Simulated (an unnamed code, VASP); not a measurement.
# Ni: VASP beside the unnamed code

Contents of INCAR:

```
ALGO = Normal
EDIFF = 1E-6
ENCUT = 600
GGA = CA
GGA_COMPAT = False
ISIF = 2
ISMEAR = -1
LASPH = True
LCHARG = True
LELF = True
LREAL = False
LVHAR = True
LWAVE = False
NBANDS = 11
NELM = 120
PREC = Accurate
SIGMA = 0.1
```

KPOINTS

```
k-points
0
Gamma
  26 26 26
```

Contents of POSCAR:

```
Ni
1.0
    0.0000000000      1.6635547447      1.6635547447
    1.6635547447      0.0000000000      1.6635547447
    1.6635547447      1.6635547447      0.0000000000
Ni
1
Direct
    0.0000000000      0.0000000000      0.0000000000
```

Input for the unnamed code:

```yaml
crystal:
  lattice:
    - [0.0, 1.6635547447, 1.6635547447]
    - [1.6635547447, 0.0, 1.6635547447]
    - [1.6635547447, 1.6635547447, 0.0]
  atoms:
    - { symbol: Ni, position: [0.0, 0.0, 0.0] }
hamiltonian:
  xc: lda
  pseudopotentials:
    kind: paw
    paw:
      Ni: "pseudopotentials/Ni.paw"
basis:
  ecutwfc: 420
  fft_grid_basis: typed
kpoints:
  mp_grid: { grid: [26, 26, 26], shift: [0, 0, 0] }
magnetization:
  spin_polarized: false
scf:
  occupations: { method: fermi_dirac, width: 0.1 }
output:
  stress: true
```

Alike in both runs: task single point; functional LDA; k mesh 26 × 26 × 26; occupations fermi-dirac, width 0.1 eV; no spin polarisation.

|  | VASP | unnamed code |
| --- | --- | --- |
| version | VASP 6.6.1 | unnamed code |
| potentials or method | VASP PAW LDA potentials, release 64 (Ni) | plane waves (420 eV) with PAW, scalar-relativistic |
| plane-wave cutoff (eV) | 600 | 420 |
| valence electrons in the cell | 10 | 18 |

|  | VASP | unnamed code | unnamed code less VASP |
| --- | --- | --- | --- |
| pressure (GPa) | 25.8 | 26.2 | +0.47 |

The unnamed code warns that its potentials were made for another functional, while VASP's fit it. LDA's correlation is that of Perdew and Zunger in VASP and of Perdew and Wang (1992) in the unnamed code. VASP's potentials hold 10 valence electrons a cell and the unnamed code's 18, so a difference there can come from the potentials and not from the codes.
